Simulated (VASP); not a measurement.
# Al4Ga3 (P-43m) in VASP: a series of runs

Runs on Al4Ga3. Level: PBE. Tasks: relaxation of cell and atoms, single point.

All numbers are computed with VASP 6.6.1; they aren't measurements. Logs are shortened: lines on timing, memory, paths and dates and some standing lists are left out, and cuts for length are marked.

### 1 The cell of the first run

It takes space group P-43m (No. 215, cubic). The conventional cell has a = 5.060 Å, b = 5.060 Å, c = 5.060 Å, α = 90.00°, β = 90.00°, γ = 90.00°. Al (site symmetry 3m) has 3 Ga at 2.31 Å and 3 Al at 3.09 Å within 3.1 Å. Within 3.1 Å of Ga (site symmetry -42m) lie 4 Al at 2.31 Å.

The cell was generated, and may not be a known phase.

### 2 Relaxation of cell and atoms, PBE

Contents of INCAR:

```
SYSTEM = Al4Ga3
PREC = Accurate ; ENCUT = 500
EDIFF = 1E-7 ; ISMEAR = 0
SIGMA = 0.2 ; LREAL = .FALSE.
LASPH = .TRUE. ; NELM = 120
ALGO = Normal ; ISIF = 3
LWAVE = .FALSE. ; LCHARG = .FALSE.
GGA = PE ; IBRION = 2
NSW = 36 ; EDIFFG = -0.08
GGA_COMPAT = .FALSE. ; NELMIN = 4
```

Contents of KPOINTS:

```
regular mesh
0
G
  3 3 3
  0 0 0
```

Contents of POSCAR:

```
Al4Ga3
1.0
    5.0599019700      0.0000000000      0.0000000000
    0.0000000000      5.0599019700      0.0000000000
    0.0000000000      0.0000000000      5.0599019700
Al Ga
4 3
Direct
    0.2842946100      0.7157053900      0.2842946100
    0.7157053900      0.2842946100      0.2842946100
    0.2842946100      0.2842946100      0.7157053900
    0.7157053900      0.7157053900      0.7157053900
    0.0000000000      0.0000000000      0.5000000000
    0.5000000000      0.0000000000      0.0000000000
    0.0000000000      0.5000000000      0.0000000000
```

Potentials or basis: VASP PAW PBE potentials, release 64 (Al, Ga_d).

The run is started by

```console
$ cat potpaw_PBE.64/Al/POTCAR potpaw_PBE.64/Ga_d/POTCAR > POTCAR
$ mpirun -np 1 vasp_std > vasp.out
```

OUTCAR:

```text
SYSTEM = Al4Ga3
   PREC = Accurate
   ENCUT = 500
   EDIFF = 1E-7
   ISMEAR = 0
   LREAL = .FALSE.
   LASPH = .TRUE.
   NELM = 120
   ISIF = 3
   GGA = PE
   IBRION = 2
   NSW = 36
   EDIFFG = -0.08
   NELMIN = 4

 ion  position               nearest neighbor table
   1  0.284  0.716  0.284-   5 2.31   6 2.31   7 2.31   2 3.09   3 3.09   4 3.09
   2  0.716  0.284  0.284-   5 2.31   6 2.31   7 2.31   1 3.09   3 3.09   4 3.09
   3  0.284  0.284  0.716-   5 2.31   6 2.31   7 2.31   1 3.09   2 3.09   4 3.09
   4  0.716  0.716  0.716-   5 2.31   6 2.31   7 2.31   1 3.09   2 3.09   3 3.09
   5  0.000  0.000  0.500-   1 2.31   2 2.31   3 2.31   4 2.31
   6  0.500  0.000  0.000-   1 2.31   2 2.31   3 2.31   4 2.31
   7  0.000  0.500  0.000-   1 2.31   2 2.31   3 2.31   4 2.31

  LATTYP: Found a simple cubic cell.
 ALAT       =     5.0599019700

  Lattice vectors:

 A1 = (   5.0599019700,   0.0000000000,   0.0000000000)
 A2 = (   0.0000000000,   5.0599019700,   0.0000000000)
 A3 = (   0.0000000000,   0.0000000000,   5.0599019700)

Analysis of symmetry for initial positions (statically):
=====================================================================
 Subroutine PRICEL returns:
 Original cell was already a primitive cell.

 Routine SETGRP: Setting up the symmetry group for a
 simple cubic supercell.

 Subroutine GETGRP returns: Found 24 space group operations
 (whereof 24 operations were pure point group operations)
 out of a pool of 48 trial point group operations.

The static configuration has the point symmetry T_d .

Analysis of symmetry for dynamics (positions and initial velocities):
=====================================================================
 Subroutine PRICEL returns:
 Original cell was already a primitive cell.

 Routine SETGRP: Setting up the symmetry group for a
 simple cubic supercell.

 Subroutine GETGRP returns: Found 24 space group operations
 (whereof 24 operations were pure point group operations)
 out of a pool of 48 trial point group operations.

The dynamic configuration has the point symmetry T_d .

 Subroutine INISYM returns: Found 24 space group operations
 (whereof 24 operations are pure point group operations),
 and found     1 'primitive' translations

----------------------------------------------------------------------------------------

                                     Primitive cell

  volume of cell :     129.5467

  direct lattice vectors                    reciprocal lattice vectors
     5.059901970  0.000000000  0.000000000     0.197632287  0.000000000  0.000000000
     0.000000000  5.059901970  0.000000000     0.000000000  0.197632287  0.000000000
     0.000000000  0.000000000  5.059901970     0.000000000  0.000000000  0.197632287

  length of vectors
     5.059901970  5.059901970  5.059901970     0.197632287  0.197632287  0.197632287

  position of ions in fractional coordinates (direct lattice)
     0.284294610  0.715705390  0.284294610
     0.715705390  0.284294610  0.284294610
     0.284294610  0.284294610  0.715705390
     0.715705390  0.715705390  0.715705390
     0.000000000  0.000000000  0.500000000
     0.500000000  0.000000000  0.000000000
     0.000000000  0.500000000  0.000000000

  ion indices of the primitive-cell ions
   primitive index   ion index
                 1           1
                 2           2
                 3           3
                 4           4
                 5           5
                 6           6
                 7           7

----------------------------------------------------------------------------------------

 KPOINTS: regular mesh

Automatic generation of k-mesh.
 Grid dimensions read from file:
 generate k-points for:    3    3    3

 Generating k-lattice:

  Cartesian coordinates                     Fractional coordinates (reciprocal lattice)
     0.065877429  0.000000000  0.000000000     0.333333333  0.000000000  0.000000000
     0.000000000  0.065877429  0.000000000     0.000000000  0.333333333  0.000000000
     0.000000000  0.000000000  0.065877429     0.000000000  0.000000000  0.333333333

  Length of vectors
     0.065877429  0.065877429  0.065877429

  Shift w.r.t. Gamma in fractional coordinates (k-lattice)
     0.000000000  0.000000000  0.000000000

 Subroutine IBZKPT returns following result:
 ===========================================

 Found      4 irreducible k-points:

 Following reciprocal coordinates:
            Coordinates               Weight
  0.000000  0.000000  0.000000      1.000000
  0.333333  0.000000  0.000000      6.000000
  0.333333  0.333333  0.000000     12.000000
  0.333333  0.333333  0.333333      8.000000
   k-points           NKPTS =      4   k-points in BZ     NKDIM =      4   number of bands    NBANDS=     30
   number of dos      NEDOS =    301   number of ions     NIONS =      7
   total plane-waves  NPLWV =  64000
   dimension x,y,z NGX =    40 NGY =   40 NGZ =   40
   dimension x,y,z NGXF=    80 NGYF=   80 NGZF=   80
   ions per type =               4   3
   NGX,Y,Z   is equivalent  to a cutoff of  13.14, 13.14, 13.14 a.u.
   NGXF,Y,Z  is equivalent  to a cutoff of  26.28, 26.28, 26.28 a.u.
 SYSTEM =  Al4Ga3
   PREC   = accura    normal or accurate (medium, high low for compatibility)
   ISTART =      0    job   : 0-new  1-cont  2-samecut
   ICHARG =      2    charge: 1-file 2-atom 10-const
   ISPIN  =      1    spin polarized calculation?
   LNONCOLLINEAR =      F non collinear calculations
   LSORBIT =      F    spin-orbit coupling
   LASPH  =      T    aspherical Exc in radial PAW
   ENCUT  =  500.0 eV  36.75 Ry    6.06 a.u.   9.23  9.23  9.23*2*pi/ulx,y,z
   NELM   =    120;   NELMIN=  4; NELMDL= -5     # of ELM steps
   EDIFF  = 0.1E-06   stopping-criterion for ELM
   LREAL  =      F    real-space projection
   EDIFFG = -.8E-01   stopping-criterion for IOM
   NSW    =     36    number of steps for IOM
   IBRION =      2    ionic relax: 0-MD 1-quasi-New 2-CG
   NFREE  =      1    steps in history (QN), initial steepest desc. (CG)
   ISIF   =      3    stress and relaxation
   ISYM   =      2    0-nonsym 1-usesym 2-fastsym
   POTIM  = 0.5000    time-step for ionic-motion
   TEBEG  =    0.0;   TEEND  =   0.0 temperature during run
   PSTRESS=    0.0 pullay stress
   NELECT =      51.0000    total number of electrons
   NUPDOWN=      -1.0000    fix difference up-down
   EMIN   =  10.00;   EMAX   =-10.00  energy-range for DOS
   EFERMI =   0.00;   METHOD = LEGACY
   ISMEAR =     0;   SIGMA  =   0.20  broadening in eV -4-tet -1-fermi 0-gaus
   EFERMI_NEDOS =   21; number of points for ismear=-14 and -15
   IALGO  =     38    algorithm
   IMIX   =      4    mixing-type and parameters
     AMIX     =   0.40;   BMIX     =  1.00
     AMIX_MAG =   1.60;   BMIX_MAG =  1.00
  volume/ion in A,a.u.               =      18.51       124.89
  Fermi-wavevector in a.u.,A,eV,Ry     =   1.199838  2.267366 19.587116  1.439612
  Thomas-Fermi vector in A             =   2.335690
   LORBIT       =      0    0 simple, 1 ext, 2 COOP (PROOUT), +10 PAW based schemes
   GGA     = PE    functional components
   LHFCALC =     F    Hartree Fock is set to
   AEXX    =    0.0000 exact exchange contribution
   IVDW    =     0    specifies the selected vdW correction
   LEPSILON=     F    determine dielectric tensor
   LRPA    =     F    only Hartree local field effects (RPA)
 conjugate gradient relaxation of ions
 non-spin polarized calculation
 Gauss-broadening in eV      SIGMA  =   0.20
  energy-cutoff  :      500.00
  volume of cell :      129.55
 maximum number of plane-waves:      3295
 NGX is ok and might be reduce to    40

--------------------------------------- Ionic step        1  -------------------------------------------

 number of electron      51.0000061 magnetization

 Free energy of the ion-electron system (eV)
  ---------------------------------------------------
  ext. energy  EPLUGINS =         0.00000000
  ---------------------------------------------------
  free energy    TOTEN  =       -18.30193418 eV

  energy without entropy =      -18.17749110  energy(sigma->0) =      -18.23971264

 E-fermi :   5.9671     XC(G=0): -10.1466

 val. band max:        5.7131501602   @ k =   0.3333   0.3333   0.0000
 cond. band min:       5.9813686211   @ k =   0.3333   0.3333   0.3333
 fundamental gap:      0.2682184609
 Fermi energy:         5.9671330176

 k-point     1 :       0.0000    0.0000    0.0000
  band No.  band energies     occupation
      1      -9.1187      2.00000
      2      -9.1187      2.00000
      3      -9.1187      2.00000
      4      -9.0743      2.00000
      5      -9.0743      2.00000
      6      -9.0743      2.00000
[... 184 lines left out ...]
 POSITION                                       TOTAL-FORCE (eV/Angst)
 -----------------------------------------------------------------------------------
      1.69000      3.92832      1.69000         0.316677     -0.316677      0.316677
      3.92832      1.69000      1.69000        -0.316677      0.316677      0.316677
      1.69000      1.69000      3.92832         0.316677      0.316677     -0.316677
      3.92832      3.92832      3.92832        -0.316677     -0.316677     -0.316677
      5.61833      0.00000      2.80916        -0.000000     -0.000000      0.000000
      2.80916      0.00000      5.61833        -0.000000     -0.000000     -0.000000
      5.61833      2.80916      5.61833        -0.000000     -0.000000     -0.000000
 -----------------------------------------------------------------------------------
    total drift:                                0.000000      0.000000      0.000000

  FREE ENERGIE OF THE ION-ELECTRON SYSTEM (eV)
  ---------------------------------------------------
  free  energy   TOTEN  =       -20.7375456852 eV

  energy  without entropy=      -20.6414450549  energy(sigma->0) =      -20.68949537

--------------------------------------- Ionic step        3  -------------------------------------------

 number of electron      51.0000005 magnetization

 E-fermi :   3.8547     XC(G=0):  -9.1311

 val. band max:        3.7946172990   @ k =   0.3333   0.3333   0.3333
 cond. band min:       4.0258699759   @ k =   0.3333   0.3333   0.0000
 fundamental gap:      0.2312526769
 Fermi energy:         3.8547012836

 k-point     1 :       0.0000    0.0000    0.0000
  band No.  band energies     occupation
      1     -10.8655      2.00000
      2     -10.8655      2.00000
      3     -10.8655      2.00000
      4     -10.8466      2.00000
      5     -10.8361      2.00000
      6     -10.8361      2.00000
[... 225 lines left out ...]
 POSITION                                       TOTAL-FORCE (eV/Angst)
 -----------------------------------------------------------------------------------
      1.69135      3.66675      1.69135         0.073082     -0.073082      0.073082
      3.66675      1.69135      1.69135        -0.073082      0.073082      0.073082
      1.69135      1.69135      3.66675         0.073082      0.073082     -0.073082
      3.66675      3.66675      3.66675        -0.073082     -0.073082     -0.073082
      0.00000      0.00000      2.67905         0.000000      0.000000      0.000000
      2.67905     -0.00000      0.00000        -0.000000      0.000000      0.000000
      0.00000      2.67905      0.00000         0.000000     -0.000000      0.000000
 -----------------------------------------------------------------------------------
    total drift:                                0.000000      0.000000     -0.000000

  FREE ENERGIE OF THE ION-ELECTRON SYSTEM (eV)
  ---------------------------------------------------
  free  energy   TOTEN  =       -21.1931531630 eV

  energy  without entropy=      -21.0088198993  energy(sigma->0) =      -21.10098653

--------------------------------------- Ionic step        6  -------------------------------------------

 number of electron      51.0000065 magnetization

 Free energy of the ion-electron system (eV)
  ---------------------------------------------------
  ext. energy  EPLUGINS =         0.00000000
  ---------------------------------------------------
  free energy    TOTEN  =       -21.20741356 eV

  energy without entropy =      -21.01750626  energy(sigma->0) =      -21.11245991

 E-fermi :   4.4587     XC(G=0):  -9.3719

 val. band max:        4.4566530156   @ k =   0.3333   0.3333   0.3333
 cond. band min:       4.4865444114   @ k =   0.3333   0.3333   0.0000
 fundamental gap:      0.0298913958
 Fermi energy:         4.4586502504

 k-point     1 :       0.0000    0.0000    0.0000
  band No.  band energies     occupation
      1     -10.4542      2.00000
      2     -10.4542      2.00000
      3     -10.4542      2.00000
      4     -10.4465      2.00000
      5     -10.4226      2.00000
      6     -10.4226      2.00000
[... 143 lines left out ...]
 POSITION                                       TOTAL-FORCE (eV/Angst)
 -----------------------------------------------------------------------------------
      1.71737      3.68463      1.71737        -0.002766      0.002766     -0.002766
      3.68463      1.71737      1.71737         0.002766     -0.002766     -0.002766
      1.71737      1.71737      3.68463        -0.002766     -0.002766      0.002766
      3.68463      3.68463      3.68463         0.002766      0.002766      0.002766
      5.40201     -0.00000      2.70100        -0.000000      0.000000     -0.000000
      2.70100     -0.00000      0.00000        -0.000000      0.000000     -0.000000
      5.40201      2.70100      0.00000         0.000000      0.000000     -0.000000
 -----------------------------------------------------------------------------------
    total drift:                                0.000000      0.000000     -0.000000

  FREE ENERGIE OF THE ION-ELECTRON SYSTEM (eV)
  ---------------------------------------------------
  free  energy   TOTEN  =       -21.2074135630 eV

  energy  without entropy=      -21.0175062576  energy(sigma->0) =      -21.11245991

 reached required accuracy - stopping structural energy minimisation
```

Wall time 1.9 min (1 thread of Intel Xeon 8481C, shared host); peak memory 0.25 GiB.

What came out:

* Free energy: -21.2074 eV
* Relaxed volume: 22.52 Å³/atom
* Relaxed cell: a = 5.402 Å, b = 5.402 Å, c = 5.402 Å, α = 90.00°, β = 90.00°, γ = 90.00°
* Space group after relaxing (to 0.1 Å): P-43m (No. 215)
* Energy gained by relaxing: 415.1 meV/atom
* Ionic steps: 6
* Pressure after relaxing: -0.1 GPa
* Largest force after relaxing: 0.005 eV/Å
* Band gap on the k mesh: zero (an odd number of electrons rules out a gap without spin polarisation)

Forces on the atoms (eV/Å):
```
Al  -0.003  0.003 -0.003
Al   0.003 -0.003 -0.003
Al  -0.003 -0.003  0.003
Al   0.003  0.003  0.003
Ga   0.000  0.000  0.000
Ga   0.000  0.000  0.000
Ga   0.000  0.000  0.000
```

Step by step:
| step | energy change (eV) | largest force (eV/Å) | pressure (GPa) | volume (Å³) |
| --- | --- | --- | --- | --- |
| 1 | 0.0000 | 2.9988 | 19.80 | 129.55 |
| 2 | -2.4356 | 0.5485 | -3.57 | 177.35 |
| 3 | -2.5186 | 0.8300 | -1.39 | 167.42 |
| 4 | -2.6722 | 0.6827 | -1.02 | 163.95 |
| 5 | -2.8912 | 0.1266 | 0.99 | 153.83 |
| 6 | -2.9055 | 0.0048 | -0.14 | 157.64 |

Final structure:
```
Al Ga
1.0
     5.40201    0.00000    0.00000
     0.00000    5.40201    0.00000
     0.00000    0.00000    5.40201
Al Ga
4 3
Cartesian
  1.7174 3.6846 1.7174
  3.6846 1.7174 1.7174
  1.7174 1.7174 3.6846
  3.6846 3.6846 3.6846
  5.4020 0.0000 2.7010
  2.7010 0.0000 0.0000
  5.4020 2.7010 0.0000
```

Caveat: the k points lie up to 0.39 Å⁻¹ apart in the final cell, too coarse for converged energies and pressures of a metal; the volume moved by over 15 % at a fixed basis, so the end points are rough.

(Continued in part 2 of 2.)

The gap in the log of VASP goes by the Fermi energy; the results here count the filled bands.